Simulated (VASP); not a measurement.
# GaP (P6_222) in VASP: notebook

The runs below take GaP through single point, relaxation of cell and atoms, with PBE.

Program: VASP 6.6.1. These are calculated values, not measurements. Logs are shortened: lines on timing, memory, paths and dates and some standing lists are left out, and cuts for length are marked.

### 1 The cell of the first run

Symmetry: P6_222, No. 180, hexagonal system. Conventional cell: a = 3.656 Å, b = 3.656 Å, c = 8.007 Å, α = 90.00°, β = 90.00°, γ = 120.00°. Within 3.0 Å of Ga (site symmetry 222) lie 4 P at 2.26 Å. P (site symmetry 222) has 4 Ga at 2.26 Å within 3.0 Å.

The cell was generated, and may not be a known phase.

### 2 Single point, PBE

Contents of INCAR:

```
SYSTEM = GaP
PREC = Accurate
ENCUT = 520
EDIFF = 1E-6
ISMEAR = 0
SIGMA = 0.1
LREAL = .False.
LASPH = .True.
NELM = 100
ALGO = Normal
ISIF = 2
LWAVE = .False.
LCHARG = .True.
GGA = PE
LELF = .True.
LVHAR = .True.
NBANDS = 36
```

Contents of KPOINTS:

```
regular mesh
0
Gamma
  6 6 2
  0 0 0
```

Contents of POSCAR:

```
GaP
1.0
    3.6562187700      0.0000000000      0.0000000000
   -1.8281093800      3.1663783300      0.0000000000
    0.0000000000      0.0000000000      8.0072369200
Ga P
3 3
Direct
    0.0000000000      0.5000000000      0.1666666700
    0.5000000000      0.5000000000      0.8333333300
    0.5000000000      0.0000000000      0.5000000000
    0.5000000000      0.5000000000      0.3333333300
    0.5000000000      0.0000000000      0.0000000000
    0.0000000000      0.5000000000      0.6666666700
```

Potentials or basis: VASP PAW PBE potentials, release 64 (Ga_d, P).

Command:

```bash
$ cat potpaw_PBE.64/Ga_d/POTCAR potpaw_PBE.64/P/POTCAR > POTCAR
$ mpirun -np 1 vasp_std > vasp.out
```

OUTCAR:

```text
SYSTEM = GaP
   PREC = Accurate
   ENCUT = 520
   EDIFF = 1E-6
   ISMEAR = 0
   LREAL = .False.
   LASPH = .True.
   NELM = 100
   ISIF = 2
   GGA = PE

 ion  position               nearest neighbor table
   1  0.000  0.500  0.167-   4 2.26   4 2.26   5 2.26   5 2.26
   2  0.500  0.500  0.833-   6 2.26   6 2.26   5 2.26   5 2.26
   3  0.500  0.000  0.500-   4 2.26   4 2.26   6 2.26   6 2.26
   4  0.500  0.500  0.333-   1 2.26   1 2.26   3 2.26   3 2.26
   5  0.500  0.000  0.000-   2 2.26   2 2.26   1 2.26   1 2.26
   6  0.000  0.500  0.667-   2 2.26   2 2.26   3 2.26   3 2.26

  LATTYP: Found a hexagonal cell.
 ALAT       =     3.6562187700
 C/A-ratio  =     2.1900322228

  Lattice vectors:

 A1 = (   3.6562187700,   0.0000000000,   0.0000000000)
 A2 = (  -1.8281093800,   3.1663783300,   0.0000000000)
 A3 = (   0.0000000000,   0.0000000000,   8.0072369200)

Analysis of symmetry for initial positions (statically):
=====================================================================
 Subroutine PRICEL returns:
 Original cell was already a primitive cell.

 Routine SETGRP: Setting up the symmetry group for a
 hexagonal supercell.

 Subroutine GETGRP returns: Found 12 space group operations
 (whereof  4 operations were pure point group operations)
 out of a pool of 24 trial point group operations.

The static configuration has the point symmetry D_2 .
 The point group associated with its full space group is D_6 .

Analysis of symmetry for dynamics (positions and initial velocities):
=====================================================================
 Subroutine PRICEL returns:
 Original cell was already a primitive cell.

 Routine SETGRP: Setting up the symmetry group for a
 hexagonal supercell.

 Subroutine GETGRP returns: Found 12 space group operations
 (whereof  4 operations were pure point group operations)
 out of a pool of 24 trial point group operations.

The dynamic configuration has the point symmetry D_2 .
 The point group associated with its full space group is D_6 .

 Subroutine INISYM returns: Found 12 space group operations
 (whereof  4 operations are pure point group operations),
 and found     1 'primitive' translations

----------------------------------------------------------------------------------------

                                     Primitive cell

  volume of cell :      92.6996

  direct lattice vectors                    reciprocal lattice vectors
     3.656218770  0.000000000  0.000000000     0.273506610  0.157909115  0.000000000
    -1.828109380  3.166378330  0.000000000     0.000000000  0.315818230  0.000000000
     0.000000000  0.000000000  8.007236920     0.000000000  0.000000000  0.124887025

  length of vectors
     3.656218770  3.656218762  8.007236920     0.315818229  0.315818230  0.124887025

  position of ions in fractional coordinates (direct lattice)
     0.000000000  0.500000000  0.166666670
     0.500000000  0.500000000  0.833333330
     0.500000000  0.000000000  0.500000000
     0.500000000  0.500000000  0.333333330
     0.500000000  0.000000000  0.000000000
     0.000000000  0.500000000  0.666666670

  ion indices of the primitive-cell ions
   primitive index   ion index
                 1           1
                 2           2
                 3           3
                 4           4
                 5           5
                 6           6

----------------------------------------------------------------------------------------

 KPOINTS: regular mesh

Automatic generation of k-mesh.
 Grid dimensions read from file:
 generate k-points for:    6    6    2

 Generating k-lattice:

  Cartesian coordinates                     Fractional coordinates (reciprocal lattice)
     0.045584435  0.026318186  0.000000000     0.166666667  0.000000000  0.000000000
     0.000000000  0.052636372  0.000000000     0.000000000  0.166666667  0.000000000
     0.000000000  0.000000000  0.062443513     0.000000000  0.000000000  0.500000000

  Length of vectors
     0.052636372  0.052636372  0.062443513

  Shift w.r.t. Gamma in fractional coordinates (k-lattice)
     0.000000000  0.000000000  0.000000000

 Subroutine IBZKPT returns following result:
 ===========================================

 Found     14 irreducible k-points:

 Following reciprocal coordinates:
            Coordinates               Weight
  0.000000  0.000000  0.000000      1.000000
  0.166667 -0.000000  0.000000      6.000000
  0.333333 -0.000000  0.000000      6.000000
  0.500000 -0.000000  0.000000      3.000000
  0.166667  0.166667  0.000000      6.000000
  0.333333  0.166667  0.000000     12.000000
  0.333333  0.333333  0.000000      2.000000
  0.000000  0.000000  0.500000      1.000000
  0.166667 -0.000000  0.500000      6.000000
  0.333333 -0.000000  0.500000      6.000000
  0.500000 -0.000000  0.500000      3.000000
  0.166667  0.166667  0.500000      6.000000
  0.333333  0.166667  0.500000     12.000000
  0.333333  0.333333  0.500000      2.000000
   k-points           NKPTS =     14   k-points in BZ     NKDIM =     14   number of bands    NBANDS=     36
   number of dos      NEDOS =    301   number of ions     NIONS =      6
   total plane-waves  NPLWV =  47040
   dimension x,y,z NGX =    28 NGY =   28 NGZ =   60
   dimension x,y,z NGXF=    56 NGYF=   56 NGZF=  120
   ions per type =               3   3
   NGX,Y,Z   is equivalent  to a cutoff of  12.73, 12.73, 12.46 a.u.
   NGXF,Y,Z  is equivalent  to a cutoff of  25.46, 25.46, 24.91 a.u.
 SYSTEM =  GaP
   PREC   = accura    normal or accurate (medium, high low for compatibility)
   ISTART =      0    job   : 0-new  1-cont  2-samecut
   ICHARG =      2    charge: 1-file 2-atom 10-const
   ISPIN  =      1    spin polarized calculation?
   LNONCOLLINEAR =      F non collinear calculations
   LSORBIT =      F    spin-orbit coupling
   LASPH  =      T    aspherical Exc in radial PAW
   ENCUT  =  520.0 eV  38.22 Ry    6.18 a.u.   6.80  6.80 14.89*2*pi/ulx,y,z
   NELM   =    100;   NELMIN=  2; NELMDL= -5     # of ELM steps
   EDIFF  = 0.1E-05   stopping-criterion for ELM
   LREAL  =      F    real-space projection
   EDIFFG = 0.1E-04   stopping-criterion for IOM
   NSW    =      0    number of steps for IOM
   IBRION =     -1    ionic relax: 0-MD 1-quasi-New 2-CG
   NFREE  =      0    steps in history (QN), initial steepest desc. (CG)
   ISIF   =      2    stress and relaxation
   ISYM   =      2    0-nonsym 1-usesym 2-fastsym
   POTIM  = 0.5000    time-step for ionic-motion
   TEBEG  =    0.0;   TEEND  =   0.0 temperature during run
   PSTRESS=    0.0 pullay stress
   NELECT =      54.0000    total number of electrons
   NUPDOWN=      -1.0000    fix difference up-down
   EMIN   =  10.00;   EMAX   =-10.00  energy-range for DOS
   EFERMI =   0.00;   METHOD = LEGACY
   ISMEAR =     0;   SIGMA  =   0.10  broadening in eV -4-tet -1-fermi 0-gaus
   EFERMI_NEDOS =   21; number of points for ismear=-14 and -15
   IALGO  =     38    algorithm
   IMIX   =      4    mixing-type and parameters
     AMIX     =   0.40;   BMIX     =  1.00
     AMIX_MAG =   1.60;   BMIX_MAG =  1.00
  volume/ion in A,a.u.               =      15.45       104.26
  Fermi-wavevector in a.u.,A,eV,Ry     =   1.367247  2.583722 25.434233  1.869363
  Thomas-Fermi vector in A             =   2.493316
   LORBIT       =      0    0 simple, 1 ext, 2 COOP (PROOUT), +10 PAW based schemes
   GGA     = PE    functional components
   LHFCALC =     F    Hartree Fock is set to
   AEXX    =    0.0000 exact exchange contribution
   IVDW    =     0    specifies the selected vdW correction
   LEPSILON=     F    determine dielectric tensor
   LRPA    =     F    only Hartree local field effects (RPA)
 non-spin polarized calculation
 Gauss-broadening in eV      SIGMA  =   0.10
  energy-cutoff  :      520.00
  volume of cell :       92.70
 maximum number of plane-waves:      2516
 NGX is ok and might be reduce to    28
   NGX = 13   NGY = 13   NGZ = 29

 number of electron      54.0000025 magnetization

 Free energy of the ion-electron system (eV)
  ---------------------------------------------------
  ext. energy  EPLUGINS =         0.00000000
  ---------------------------------------------------
  free energy    TOTEN  =       -24.62990294 eV

  energy without entropy =      -24.62990118  energy(sigma->0) =      -24.62990206

 E-fermi :   8.5081     XC(G=0): -11.3370

 val. band max:        8.2469660581   @ k =   0.0000   0.0000   0.0000
 cond. band min:       8.7816358629   @ k =   0.3333   0.3333   0.0000
 fundamental gap:      0.5346698048
 Fermi energy:         8.5080760812

 k-point     1 :       0.0000    0.0000    0.0000
  band No.  band energies     occupation
      1      -7.4830      2.00000
      2      -7.3874      2.00000
      3      -7.3874      2.00000
      4      -7.3798      2.00000
      5      -7.3798      2.00000
      6      -7.2728      2.00000
[... 28 lines left out ...]
     35      13.2042      0.00000
     36      14.5763      0.00000

 k-point     2 :       0.1667   -0.0000    0.0000
  band No.  band energies     occupation
      1      -7.4643      2.00000
      2      -7.4544      2.00000
      3      -7.4235      2.00000
      4      -7.3384      2.00000
      5      -7.3293      2.00000
      6      -7.2678      2.00000
[... 28 lines left out ...]
     35      13.2830      0.00000
     36      13.7489      0.00000

 k-point     3 :       0.3333   -0.0000    0.0000
  band No.  band energies     occupation
      1      -7.5326      2.00000
      2      -7.5309      2.00000
      3      -7.4001      2.00000
      4      -7.3328      2.00000
      5      -7.3007      2.00000
      6      -7.2862      2.00000
[... 28 lines left out ...]
     35      15.2384      0.00000
     36      15.3770      0.00000
[... 352 lines left out ...]
 k-point    13 :       0.3333    0.1667    0.5000
  band No.  band energies     occupation
      1      -7.5682      2.00000
      2      -7.5406      2.00000
      3      -7.4047      2.00000
      4      -7.3480      2.00000
      5      -7.2833      2.00000
      6      -7.2745      2.00000
[... 28 lines left out ...]
     35      14.6155      0.00000
     36      15.3860      0.00000

 k-point    14 :       0.3333    0.3333    0.5000
  band No.  band energies     occupation
      1      -7.5562      2.00000
      2      -7.5562      2.00000
      3      -7.4048      2.00000
      4      -7.3656      2.00000
      5      -7.2553      2.00000
      6      -7.2553      2.00000
[... 28 lines left out ...]
     35      14.4597      0.00000
     36      15.4336      0.00000

------------------------ aborting loop because EDIFF is reached ----------------------------------------

  FORCE on cell =-STRESS in cart. coord.  units (eV):
  Direction    XX          YY          ZZ          XY          YZ          ZX
  --------------------------------------------------------------------------------------
  -------------------------------------------------------------------------------------
  Total       14.4285194     14.4285193     14.8582696      0.0000000      0.0000000      0.0000000
  in kB      249.3760216    249.3760205    256.8036308      0.0000004      0.0000000      0.0000000
  external PRESSURE =     251.8518910 kB  Pullay stress =       0.0000000 kB

 VOLUME and BASIS-vectors are now :
 -----------------------------------------------------------------------------
  energy-cutoff  :      520.00
  volume of cell :       92.70
      direct lattice vectors                 reciprocal lattice vectors
     3.656218770  0.000000000  0.000000000     0.273506610  0.157909115  0.000000000
    -1.828109380  3.166378330  0.000000000     0.000000000  0.315818230  0.000000000
     0.000000000  0.000000000  8.007236920     0.000000000  0.000000000  0.124887025

 POSITION                                       TOTAL-FORCE (eV/Angst)
 -----------------------------------------------------------------------------------
     -0.91405      1.58319      1.33454        -0.000000      0.000000     -0.000000
      0.91405      1.58319      6.67270        -0.000000     -0.000000      0.000000
      1.82811      0.00000      4.00362        -0.000000      0.000000     -0.000000
      0.91405      1.58319      2.66908         0.000000     -0.000000     -0.000000
      1.82811      0.00000      0.00000         0.000000     -0.000000     -0.000000
     -0.91405      1.58319      5.33816        -0.000000      0.000000     -0.000000
 -----------------------------------------------------------------------------------
    total drift:                                0.000000     -0.000000      0.000016

  FREE ENERGIE OF THE ION-ELECTRON SYSTEM (eV)
  ---------------------------------------------------
  free  energy   TOTEN  =       -24.6299029379 eV

  energy  without entropy=      -24.6299011839  energy(sigma->0) =      -24.62990206
```

Wall time 1.8 min (1 thread of Intel Xeon 8259CL, shared host); peak memory 0.21 GiB.

Results:

```yaml
Free_energy: -24.6299 eV
Pressure: 25.2 GPa
Band_gap_on_the_k_mesh: 0.53 eV (least direct gap 1.88 eV)
```

Levels at points of the mesh, in eV from the valence-band top:
```
           k point  band 24  band 25  band 26  band 27  band 28  band 29  band 30  band 31
(0.00, 0.00, 0.00)    -1.17    -1.17    -0.77     0.00     1.88     1.88     1.95     3.64
(0.50, 0.00, 0.00)    -3.56    -2.69    -2.39    -2.27     0.61     0.73     0.81     1.28
(0.00, 0.00, 0.50)    -1.15    -0.98    -0.98    -0.56     1.64     2.66     2.66     2.80
(0.50, 0.00, 0.50)    -3.26    -2.99    -2.98    -2.42     1.29     1.66     2.19     3.02
```

Caveat: the cell stands under pressure; semilocal functionals underestimate gaps, and a narrow one can read as zero. A k mesh can miss the band edges.

### 3 Single point, PBE

This run uses another cell than the first one, of 18.81 Å³/atom.

Contents of INCAR:

```
PREC     = Accurate       # precision mode
ENCUT    = 520            # plane-wave cutoff, eV
EDIFF    = 1E-6           # SCF threshold, eV
ISMEAR   = 0              # smearing method
SIGMA    = 0.1            # smearing width, eV
LREAL    = False          # projectors in reciprocal space
LASPH    = True           # aspherical terms in the spheres
NELM     = 80             # most SCF steps
ALGO     = Normal         # electronic algorithm
ISIF     = 2              # what is computed and relaxed
LWAVE    = False          # write WAVECAR
LCHARG   = False          # write CHGCAR
GGA      = PE             # functional
NBANDS   = 36             # bands
```

Contents of KPOINTS:

```
regular mesh
0
Gamma
  6 6 2
```

Contents of POSCAR:

```
GaP
1.0
    3.8984962849     -0.0000000031      0.0000000000
   -1.9492481398      3.3761968209      0.0000000000
    0.0000000000      0.0000000000      8.5747733756
Ga P
3 3
Direct
    0.0000000000      0.5000000000      0.1666666667
    0.5000000000      0.5000000000      0.8333333333
    0.5000000000      0.0000000000      0.5000000000
    0.5000000000      0.5000000000      0.3333333333
    0.5000000000      0.0000000000      0.0000000000
    0.0000000000      0.5000000000      0.6666666667
```

Potentials or basis: VASP PAW PBE potentials, release 64 (Ga_d, P).

Command:

```bash
$ cat potpaw_PBE.64/Ga_d/POTCAR potpaw_PBE.64/P/POTCAR > POTCAR
$ mpirun -np 1 vasp_std > vasp.out
```

Run time: 2.1 min. Hardware: 1 thread of Intel Xeon 8259CL, shared host; peak memory 0.24 GiB.

Results (log left out):

```yaml
Free_energy: -25.9599 eV
Pressure: 0.0 GPa
Band_gap_on_the_k_mesh: 0.24 eV (least direct gap 0.42 eV)
```

Levels at points of the mesh, in eV from the valence-band top:
```
           k point  band 25  band 26  band 27  band 28  band 29  band 30
(0.00, 0.00, 0.00)    -0.80    -0.54     0.00     0.42     1.85     1.85
(0.50, 0.00, 0.00)    -2.05    -1.85    -1.73     0.76     0.77     1.44
(0.00, 0.00, 0.50)    -0.68    -0.68    -0.46     1.74     1.96     1.96
(0.50, 0.00, 0.50)    -2.48    -2.21    -1.86     1.30     1.48     2.45
```

Caveat: semilocal functionals underestimate gaps, and a narrow one can read as zero.

### 4 Relaxation of cell and atoms, PBE

Contents of INCAR:

```
SYSTEM = GaP
PREC     = Accurate       ! precision mode
ENCUT    = 600            ! plane-wave cutoff, eV
EDIFF    = 1E-6           ! SCF threshold, eV
ISMEAR   = 0              ! smearing method
SIGMA    = 0.1            ! smearing width, eV
LREAL    = .False.        ! projectors in reciprocal space
LASPH    = .True.         ! aspherical terms in the spheres
NELM     = 100            ! most SCF steps
ALGO     = Normal         ! electronic algorithm
ISIF     = 3              ! what is computed and relaxed
LWAVE    = .False.        ! write WAVECAR
LCHARG   = .False.        ! write CHGCAR
GGA      = PE             ! functional
IBRION   = 2              ! ionic algorithm
NSW      = 90             ! ionic steps
EDIFFG   = -0.04          ! ionic threshold
```

Contents of KPOINTS:

```
regular mesh
0
Gamma
  6 6 2
  0 0 0
```

Contents of POSCAR:

```
GaP
1.0
    3.6562187700      0.0000000000      0.0000000000
   -1.8281093800      3.1663783300      0.0000000000
    0.0000000000      0.0000000000      8.0072369200
Ga P
3 3
Direct
    0.0000000000      0.5000000000      0.1666666700
    0.5000000000      0.5000000000      0.8333333300
    0.5000000000      0.0000000000      0.5000000000
    0.5000000000      0.5000000000      0.3333333300
    0.5000000000      0.0000000000      0.0000000000
    0.0000000000      0.5000000000      0.6666666700
```

Command:

```bash
$ cat potpaw_PBE.64/Ga_d/POTCAR potpaw_PBE.64/P/POTCAR > POTCAR
$ mpirun -np 1 vasp_std > vasp.out
```

Wall time 5.1 min (1 thread of Intel Xeon 8259CL, shared host); peak memory 0.25 GiB.

Results (log left out):

| Quantity | Value |
| --- | --- |
| Free energy | -25.9562 eV |
| Relaxed volume | 18.84 Å³/atom |
| Relaxed cell | a = 3.904 Å, b = 3.904 Å, c = 8.565 Å, α = 90.00°, β = 90.00°, γ = 120.00° |
| Space group after relaxing (to 0.1 Å) | P6_222 (No. 180) |
| Energy gained by relaxing | 221.1 meV/atom |
| Ionic steps | 3 |
| Pressure after relaxing | -0.1 GPa |
| Band gap on the k mesh | 0.24 eV (least direct gap 0.39 eV) |

Stress tensor (GPa, compression positive):
```
-0.15  0.00  0.00
 0.00 -0.15  0.00
 0.00  0.00  0.11
```

Step by step:
```csv
step,energy change (eV),largest force (eV/Å),pressure (GPa),volume (Å³)
1,0.0000,0.0000,25.11,92.70
2,-0.8779,0.0000,-7.80,129.13
3,-1.3263,0.0000,-0.06,113.03
```

Final structure:
```
Ga P
1.0
     3.90357    0.00000    0.00000
    -1.95178    3.38059    0.00000
     0.00000    0.00000    8.56505
Ga P
3 3
Direct
  0.00000 0.50000 0.16667
  0.50000 0.50000 0.83333
  0.50000 0.00000 0.50000
  0.50000 0.50000 0.33333
  0.50000 0.00000 0.00000
  0.00000 0.50000 0.66667
```

Levels at points of the mesh, in eV from the valence-band top:
```
           k point  band 24  band 25  band 26  band 27  band 28  band 29  band 30  band 31
(0.00, 0.00, 0.00)    -0.82    -0.82    -0.56     0.00     0.39     1.81     1.81     3.34
(0.50, 0.00, 0.00)    -2.74    -2.06    -1.86    -1.75     0.74     0.78     1.43     1.78
(0.00, 0.00, 0.50)    -0.81    -0.70    -0.70    -0.48     1.70     1.93     1.93     2.53
(0.50, 0.00, 0.50)    -2.54    -2.50    -2.23    -1.87     1.29     1.46     2.44     2.93
```

Caveat: the volume moved by over 15 % at a fixed basis, so the end points are rough; semilocal functionals underestimate gaps, and a narrow one can read as zero. A k mesh can miss the band edges.

(Part 1 of 2 ends here.)
